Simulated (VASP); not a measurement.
# TaNb2O5 (C2/m) in VASP: single point with PBE

Aim: the single point of TaNb2O5 with PBE.

Everything below comes from runs of VASP 6.6.1. Logs are shortened: lines on timing, memory, paths and dates and some standing lists are left out, and cuts for length are marked.

## 1. The cell of the first run

Symmetry: C2/m, No. 12, monoclinic system. The conventional cell has a = 6.346 Å, b = 3.658 Å, c = 7.549 Å, α = 90.00°, β = 106.55°, γ = 90.00°. Ta (site symmetry 2/m) has 8 O at 2.15 to 2.21 Å within 2.8 Å. Nb (site symmetry m) has 8 O at 2.16 to 2.31 Å and 3 Nb at 2.70 Å within 2.9 Å. Within 2.8 Å of O (site symmetry m) lie 1 Ta at 2.15 Å and 4 Nb at 2.21 to 2.31 Å and 6 O at 2.57 to 2.61 Å. Within 2.9 Å of O (site symmetry m) lie 1 Nb at 2.16 Å and 3 Ta at 2.20 to 2.21 Å and 6 O at 2.45 to 2.61 Å. O (site symmetry 2/m) has 6 Nb at 2.27 Å and 6 O at 2.57 to 2.58 Å within 3.0 Å.

The cell was built from a structure type or drawn by symmetry, and may not be a known phase.

## 2. Single point, PBE

The input, INCAR:

```
PREC = Accurate
ENCUT = 600
EDIFF = 1E-6
ISMEAR = 0
SIGMA = 0.15
LREAL = False
LASPH = True
NELM = 120
ALGO = Normal
ISIF = 2
LWAVE = False
LCHARG = False
GGA = PE
NBANDS = 44
GGA_COMPAT = False
```

The input, KPOINTS:

```
regular mesh
0
Gamma
  4 4 2
```

The input, POSCAR:

```
TaNb2O5
1.0
    3.1728141687     -1.8291086251     -0.0147655889
    3.1728141687      1.8291086251     -0.0147655889
   -2.1166242881      0.0000000000      7.2465009012
Ta Nb O
1 2 5
Direct
    0.5000000000      0.5000000000      0.5000000000
    0.7061222889      0.7061222889      0.1160055101
    0.2938777111      0.2938777111      0.8839944899
    0.4027404351      0.4027404351      0.2033900927
    0.8048951897      0.8048951897      0.4138448029
    0.5972595649      0.5972595649      0.7966099073
    0.1951048103      0.1951048103      0.5861551971
    0.0000000000      0.0000000000      0.0000000000
```

Potentials or basis: VASP PAW PBE potentials, release 64 (Ta_pv, Nb_sv, O).

The run is started by

```
cat potpaw_PBE.64/Ta_pv/POTCAR potpaw_PBE.64/Nb_sv/POTCAR potpaw_PBE.64/O/POTCAR > POTCAR
mpirun -np 1 vasp_std > vasp.out
```

OUTCAR:

```text
PREC = Accurate
   ENCUT = 600
   EDIFF = 1E-6
   ISMEAR = 0
   LREAL = False
   LASPH = True
   NELM = 120
   ISIF = 2
   GGA = PE

 ion  position               nearest neighbor table
   1  0.500  0.500  0.500-   4 2.15   6 2.15   7 2.20   7 2.20   5 2.20   5 2.20   5 2.21   7 2.21

   2  0.706  0.706  0.116-   5 2.16   4 2.21   4 2.21   4 2.21   8 2.27   8 2.27   8 2.27   6 2.31
                             3 2.70   3 2.70   3 2.70
   3  0.294  0.294  0.884-   7 2.16   6 2.21   6 2.21   6 2.21   8 2.27   8 2.27   8 2.27   4 2.31
                             2 2.70   2 2.70   2 2.70
   4  0.403  0.403  0.203-   1 2.15   2 2.21   2 2.21   2 2.21   3 2.31
   5  0.805  0.805  0.414-   2 2.16   1 2.20   1 2.20   1 2.21
   6  0.597  0.597  0.797-   1 2.15   3 2.21   3 2.21   3 2.21   2 2.31
   7  0.195  0.195  0.586-   3 2.16   1 2.20   1 2.20   1 2.21
   8  0.000  0.000  0.000-   2 2.27   2 2.27   3 2.27   3 2.27   2 2.27   3 2.27

  LATTYP: Found a base centered monoclinic cell.
 ALAT       =     6.3456970529
 B/A-ratio  =     0.5764878499
 C/A-ratio  =     1.1896717059
 COS(beta)  =    -0.2848377621

  Lattice vectors:

 A1 = (   3.1728141687,  -1.8291086251,  -0.0147655889)
 A2 = (   3.1728141687,   1.8291086251,  -0.0147655889)
 A3 = (  -2.1166242881,   0.0000000000,   7.2465009012)

Analysis of symmetry for initial positions (statically):
=====================================================================
 Subroutine PRICEL returns:
 Original cell was already a primitive cell.

 Routine SETGRP: Setting up the symmetry group for a
 base centered monoclinic supercell.

 Subroutine GETGRP returns: Found  4 space group operations
 (whereof  4 operations were pure point group operations)
 out of a pool of  4 trial point group operations.

The static configuration has the point symmetry C_2h.

Analysis of symmetry for dynamics (positions and initial velocities):
=====================================================================
 Subroutine PRICEL returns:
 Original cell was already a primitive cell.

 Routine SETGRP: Setting up the symmetry group for a
 base centered monoclinic supercell.

 Subroutine GETGRP returns: Found  4 space group operations
 (whereof  4 operations were pure point group operations)
 out of a pool of  4 trial point group operations.

The dynamic configuration has the point symmetry C_2h.

 Subroutine INISYM returns: Found  4 space group operations
 (whereof  4 operations are pure point group operations),
 and found     1 'primitive' translations

----------------------------------------------------------------------------------------

                                     Primitive cell

  volume of cell :      83.9947

  direct lattice vectors                    reciprocal lattice vectors
     3.172814169 -1.829108625 -0.014765589     0.157803312 -0.273357193  0.046092635
     3.172814169  1.829108625 -0.014765589     0.157803312  0.273357193  0.046092635
    -2.116624288  0.000000000  7.246500901     0.000643085  0.000000000  0.138185475

  length of vectors
     3.662322505  3.662322505  7.549296238     0.318983654  0.318983654  0.138186971

  position of ions in fractional coordinates (direct lattice)
     0.500000000  0.500000000  0.500000000
     0.706122289  0.706122289  0.116005510
     0.293877711  0.293877711  0.883994490
     0.402740435  0.402740435  0.203390093
     0.804895190  0.804895190  0.413844803
     0.597259565  0.597259565  0.796609907
     0.195104810  0.195104810  0.586155197
     0.000000000  0.000000000  0.000000000

  ion indices of the primitive-cell ions
   primitive index   ion index
                 1           1
                 2           2
                 3           3
                 4           4
                 5           5
                 6           6
                 7           7
                 8           8

----------------------------------------------------------------------------------------

 KPOINTS: regular mesh

Automatic generation of k-mesh.
 Grid dimensions read from file:
 generate k-points for:    4    4    2

 Generating k-lattice:

  Cartesian coordinates                     Fractional coordinates (reciprocal lattice)
     0.039450828 -0.068339298  0.011523159     0.250000000  0.000000000 -0.000000000
     0.039450828  0.068339298  0.011523159     0.000000000  0.250000000 -0.000000000
     0.000321543  0.000000000  0.069092738     0.000000000  0.000000000  0.500000000

  Length of vectors
     0.079745913  0.079745913  0.069093486

  Shift w.r.t. Gamma in fractional coordinates (k-lattice)
     0.000000000  0.000000000  0.000000000

 Subroutine IBZKPT returns following result:
 ===========================================

 Found     14 irreducible k-points:

 Following reciprocal coordinates:
            Coordinates               Weight
  0.000000  0.000000  0.000000      1.000000
  0.250000 -0.000000  0.000000      4.000000
  0.500000 -0.000000  0.000000      2.000000
  0.250000  0.250000  0.000000      2.000000
  0.500000  0.250000  0.000000      4.000000
 -0.250000  0.250000  0.000000      2.000000
  0.500000  0.500000  0.000000      1.000000
  0.000000  0.000000  0.500000      1.000000
  0.250000 -0.000000  0.500000      4.000000
  0.500000 -0.000000  0.500000      2.000000
  0.250000  0.250000  0.500000      2.000000
  0.500000  0.250000  0.500000      4.000000
 -0.250000  0.250000  0.500000      2.000000
  0.500000  0.500000  0.500000      1.000000
   k-points           NKPTS =     14   k-points in BZ     NKDIM =     14   number of bands    NBANDS=     44
   number of dos      NEDOS =    301   number of ions     NIONS =      8
   total plane-waves  NPLWV =  54000
   dimension x,y,z NGX =    30 NGY =   30 NGZ =   60
   dimension x,y,z NGXF=    60 NGYF=   60 NGZF=  120
   ions per type =               1   2   5
   NGX,Y,Z   is equivalent  to a cutoff of  13.62, 13.62, 13.21 a.u.
   NGXF,Y,Z  is equivalent  to a cutoff of  27.24, 27.24, 26.43 a.u.
 SYSTEM =  unknown system
   PREC   = accura    normal or accurate (medium, high low for compatibility)
   ISTART =      0    job   : 0-new  1-cont  2-samecut
   ICHARG =      2    charge: 1-file 2-atom 10-const
   ISPIN  =      1    spin polarized calculation?
   LNONCOLLINEAR =      F non collinear calculations
   LSORBIT =      F    spin-orbit coupling
   LASPH  =      T    aspherical Exc in radial PAW
   ENCUT  =  600.0 eV  44.10 Ry    6.64 a.u.   7.31  7.31 15.08*2*pi/ulx,y,z
   NELM   =    120;   NELMIN=  2; NELMDL= -5     # of ELM steps
   EDIFF  = 0.1E-05   stopping-criterion for ELM
   LREAL  =      F    real-space projection
   EDIFFG = 0.1E-04   stopping-criterion for IOM
   NSW    =      0    number of steps for IOM
   IBRION =     -1    ionic relax: 0-MD 1-quasi-New 2-CG
   NFREE  =      0    steps in history (QN), initial steepest desc. (CG)
   ISIF   =      2    stress and relaxation
   ISYM   =      2    0-nonsym 1-usesym 2-fastsym
   POTIM  = 0.5000    time-step for ionic-motion
   TEBEG  =    0.0;   TEEND  =   0.0 temperature during run
   PSTRESS=    0.0 pullay stress
   NELECT =      67.0000    total number of electrons
   NUPDOWN=      -1.0000    fix difference up-down
   EMIN   =  10.00;   EMAX   =-10.00  energy-range for DOS
   EFERMI =   0.00;   METHOD = LEGACY
   ISMEAR =     0;   SIGMA  =   0.15  broadening in eV -4-tet -1-fermi 0-gaus
   EFERMI_NEDOS =   21; number of points for ismear=-14 and -15
   IALGO  =     38    algorithm
   IMIX   =      4    mixing-type and parameters
     AMIX     =   0.40;   BMIX     =  1.00
     AMIX_MAG =   1.60;   BMIX_MAG =  1.00
  volume/ion in A,a.u.               =      10.50        70.85
  Fermi-wavevector in a.u.,A,eV,Ry     =   1.518271  2.869115 31.363411  2.305146
  Thomas-Fermi vector in A             =   2.627414
   LORBIT       =      0    0 simple, 1 ext, 2 COOP (PROOUT), +10 PAW based schemes
   GGA     = PE    functional components
   LHFCALC =     F    Hartree Fock is set to
   AEXX    =    0.0000 exact exchange contribution
   IVDW    =     0    specifies the selected vdW correction
   LEPSILON=     F    determine dielectric tensor
   LRPA    =     F    only Hartree local field effects (RPA)
 non-spin polarized calculation
 Gauss-broadening in eV      SIGMA  =   0.15
  energy-cutoff  :      600.00
  volume of cell :       83.99
 maximum number of plane-waves:      2830
 NGX is ok and might be reduce to    30
   NGX = 15   NGY = 15   NGZ = 31

 number of electron      66.9999994 magnetization

 Free energy of the ion-electron system (eV)
  ---------------------------------------------------
  ext. energy  EPLUGINS =         0.00000000
  ---------------------------------------------------
  free energy    TOTEN  =       -74.56770865 eV

  energy without entropy =      -74.48672052  energy(sigma->0) =      -74.52721458

 E-fermi :  10.4538     XC(G=0): -12.4811

 val. band max:       10.4501244728   @ k =  -0.2500   0.2500   0.5000
 cond. band min:      10.4718570503   @ k =   0.5000  -0.0000   0.0000
 fundamental gap:      0.0217325775
 Fermi energy:        10.4537579757

 k-point     1 :       0.0000    0.0000    0.0000
  band No.  band energies     occupation
      1     -46.4128      2.00000
      2     -46.1032      2.00000
      3     -26.7051      2.00000
      4     -26.5533      2.00000
      5     -26.5272      2.00000
      6     -22.7995      2.00000
[... 36 lines left out ...]
     43      14.2627      0.00000
     44      14.5517      0.00000

 k-point     2 :       0.2500   -0.0000    0.0000
  band No.  band energies     occupation
      1     -46.3668      2.00000
      2     -46.1363      2.00000
      3     -26.6947      2.00000
      4     -26.6349      2.00000
      5     -26.5485      2.00000
      6     -22.9070      2.00000
[... 556 lines left out ...]
 k-point    14 :       0.5000    0.5000    0.5000
  band No.  band energies     occupation
      1     -46.2974      2.00000
      2     -46.1928      2.00000
      3     -26.6976      2.00000
      4     -26.6828      2.00000
      5     -26.5858      2.00000
      6     -23.0954      2.00000
[... 36 lines left out ...]
     43      13.7773      0.00000
     44      13.7962      0.00000

------------------------ aborting loop because EDIFF is reached ----------------------------------------

  FORCE on cell =-STRESS in cart. coord.  units (eV):
  Direction    XX          YY          ZZ          XY          YZ          ZX
  --------------------------------------------------------------------------------------
  -------------------------------------------------------------------------------------
  Total       -0.1686856     -0.1291732      0.0687934      0.0000000      0.0000000      0.0433646
  in kB       -3.2176355     -2.4639463      1.3122164      0.0000000      0.0000000      0.8271684
  external PRESSURE =      -1.4564552 kB  Pullay stress =       0.0000000 kB

 VOLUME and BASIS-vectors are now :
 -----------------------------------------------------------------------------
  energy-cutoff  :      600.00
  volume of cell :       83.99
      direct lattice vectors                 reciprocal lattice vectors
     3.172814169 -1.829108625 -0.014765589     0.157803312 -0.273357193  0.046092635
     3.172814169  1.829108625 -0.014765589     0.157803312  0.273357193  0.046092635
    -2.116624288  0.000000000  7.246500901     0.000643085  0.000000000  0.138185475

 POSITION                                       TOTAL-FORCE (eV/Angst)
 -----------------------------------------------------------------------------------
      2.11450      0.00000      3.60848        -0.000000     -0.000000     -0.000000
      4.23525      0.00000      0.81978        -0.005269      0.000000      0.004235
     -0.00625      0.00000      6.39719         0.005269      0.000000     -0.004235
      2.12514      0.00000      1.46197        -0.002420      0.000000     -0.026033
      4.23161      0.00000      2.97516         0.004866      0.000000     -0.045479
      2.10386      0.00000      5.75500         0.002420      0.000000      0.026033
     -0.00261      0.00000      4.24181        -0.004866      0.000000      0.045479
      0.00000      0.00000      0.00000        -0.000000      0.000000     -0.000000
 -----------------------------------------------------------------------------------
    total drift:                               -0.000000     -0.000000      0.000000

  FREE ENERGIE OF THE ION-ELECTRON SYSTEM (eV)
  ---------------------------------------------------
  free  energy   TOTEN  =       -74.5677086487 eV

  energy  without entropy=      -74.4867205207  energy(sigma->0) =      -74.52721458
```

Run time: 52 s. Hardware: 1 thread of AMD EPYC 9R45 (Zen 5), shared host; peak memory 0.21 GiB.

What came out:

```
Free energy            : -74.5677 eV
Pressure               : -0.1 GPa
Largest force          : 0.046 eV/Å
Band gap on the k mesh : zero (an odd number of electrons rules out a gap without spin polarisation)
```

Forces in eV/Å, atoms in the order of the input:
```
Ta   0.000  0.000  0.000
Nb  -0.005  0.000  0.004
Nb   0.005  0.000 -0.004
O   -0.002  0.000 -0.026
O    0.005  0.000 -0.045
O    0.002  0.000  0.026
O   -0.005  0.000  0.045
O    0.000  0.000  0.000
```

Stress tensor (GPa, compression positive):
```
-0.32  0.00  0.08
 0.00 -0.25  0.00
 0.08  0.00  0.13
```

Caveat: the k points lie up to 0.50 Å⁻¹ apart, too coarse for converged energies and pressures of a metal; spin-orbit coupling is left out, which moves the levels of the heavy elements; an odd number of electrons without spin polarisation forces a metal; a magnetic or distorted state may lie lower.
